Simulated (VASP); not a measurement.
A run of VASP 6.6.1 is set up as follows.

The input INCAR:

```
  PREC = Accurate
  ENCUT = 500
  EDIFF = 1E-6
  ISMEAR = 0
  SIGMA = 0.15
  LREAL = False
  LASPH = True
  NELM = 120
  ALGO = Normal
  ISIF = 2
  LWAVE = False
  LCHARG = False
  GGA = PE
  NBANDS = 34
  GGA_COMPAT = False
```

KPOINTS

```
Automatic mesh
0
Gamma
  3 3 3
```

POSCAR

```
NbSnSe4
1.0
   -3.3654656902      3.2009989825      5.2775763699
    3.3654656902     -3.2009989825      5.2775763699
    3.3654656902      3.2009989825     -5.2775763699
Nb Sn Se
1 1 4
Direct
    0.0000000000      0.5000000000      0.5000000000
    0.0000000000      0.0000000000      0.0000000000
    0.9123559745      0.4007291916      0.0602499218
    0.3404792698      0.8521060526      0.9397500782
    0.6595207302      0.5992708084      0.5116267828
    0.0876440255      0.1478939474      0.4883732172
```

Potentials or basis: VASP PAW PBE potentials, release 64 (Nb_sv, Sn_d, Se).

The run is started by

```console
$ cat potpaw_PBE.64/Nb_sv/POTCAR potpaw_PBE.64/Sn_d/POTCAR potpaw_PBE.64/Se/POTCAR > POTCAR
$ mpirun -np 1 vasp_std > vasp.out
```

Estimate the band gap on the k mesh.

zero (an odd number of electrons rules out a gap without spin polarisation).

Predict the largest force.

0.052 eV/Å.

What does it give for the pressure?

0.2 GPa.

Forces in eV/Å, atoms in the order of the input:
```
Nb   0.000  0.000  0.000
Sn   0.000  0.000  0.000
Se   0.051  0.004  0.010
Se  -0.051 -0.004  0.010
Se  -0.051  0.004 -0.010
Se   0.051 -0.004 -0.010
```

Caveat: the k points lie up to 0.38 Å⁻¹ apart, too coarse for converged energies and pressures of a metal; spin-orbit coupling is left out, which moves the levels of the heavy elements.

Run time: the PBE single point behind this (6 atoms in its input) took 90 s of wall time on one MPI rank of Intel Xeon Platinum 8488C (Sapphire Rapids). The host was shared with other jobs, which can slow a run.
